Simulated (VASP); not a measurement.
Here is a VASP 6.6.1 calculation.

The input INCAR:

```
PREC = Accurate
ENCUT = 700
EDIFF = 1E-6
ISMEAR = -1
SIGMA = 0.1
LREAL = F
LASPH = T
NELM = 120
ALGO = Normal
ISIF = 2
LWAVE = F
LCHARG = F
GGA = PE
NBANDS = 28
GGA_COMPAT = F
```

The input KPOINTS:

```
Automatic mesh
0
Gamma
  10 10 15
```

File POSCAR:

```
Cr
1.0
    4.0571007839      0.0000000000      0.0000000000
   -2.0285503919      3.5135523446      0.0000000000
    0.0000000000      0.0000000000      2.1948794123
Cr
3
Direct
    1.0000000000      0.0000000000      0.0000000000
    0.3333333333      0.6666666667      0.5000000000
    0.6666666667      0.3333333333      0.5000000000
```

Potentials or basis: VASP PAW PBE potentials, release 64 (Cr_sv).

Run with:

```console
$ cat potpaw_PBE.64/Cr_sv/POTCAR > POTCAR
$ mpirun -np 1 vasp_std > vasp.out
```

Estimate the pressure.

38.2 GPa.

Predict the band gap on the k mesh.

zero (bands 21 and 22 overlap by 1.08 eV).

Stress tensor (GPa, compression positive):
```
37.17  0.00  0.00
 0.00 37.17  0.00
 0.00  0.00 40.34
```

Caveat: the cell stands under pressure; the run has no spin polarisation. Spin polarisation is off, so any magnetic state and its effect on volume and gap are missing.

Time and hardware: the PBE single point behind this (3 atoms in its input) needed 2 min on one MPI rank of Intel Xeon Platinum 8259CL (Skylake/Cascade Lake). The host was shared with other jobs.
